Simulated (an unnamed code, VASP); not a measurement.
**One calculation of HgTe, two programs**

```xyz
2
Lattice="0.0000 3.3974 3.2892 3.3974 0.0000 3.2892 3.3974 3.3974 0.0000" Properties=species:S:1:pos:R:3 pbc="T T T"
Hg    0.0000    0.0000    0.0000
Te    1.6987    1.6987    1.6446
```

Change from the starting cell: biaxial_xy strain +3.3%.

Alike in both runs: task single point; functional PBE; k mesh 6 × 6 × 6; occupations fermi-dirac, width 0.02 eV; no spin polarisation.

```csv
,VASP,unnamed code
version,VASP 6.6.1,unnamed code
potentials or method,"VASP PAW PBE potentials, release 64 (Hg, Te)","plane waves, PAW"
plane-wave cutoff (eV),500,420
valence electrons in the cell,18,36
```

|  | VASP | unnamed code | unnamed code less VASP |
| --- | --- | --- | --- |
| pressure (GPa) | -0.9 | -1.0 | -0.04 |
| traceless stress, the component that is largest in VASP (GPa) | 0.29 | 0.29 | 0.000 |

The functional is the same, so the differences come from potentials, cutoffs and numerics. VASP's potentials hold 18 valence electrons a cell and the unnamed code's 36, so a difference there can come from the potentials and not from the codes.

Neither program's run includes spin-orbit coupling.

Run times:

- unnamed code: 3.7 s of wall time on 4 threads of an Arm Neoverse N1, started by `dft run input.yaml --threads 4 --pin off --max-ram 3686MiB --backend cpu --events-out ev --progress --plain --runs-dir out`.

Each run was timed once on a host shared with other jobs, which can slow it. A time includes anything else that the run computed. The unnamed code was a development build. These times show the scale of the cost.
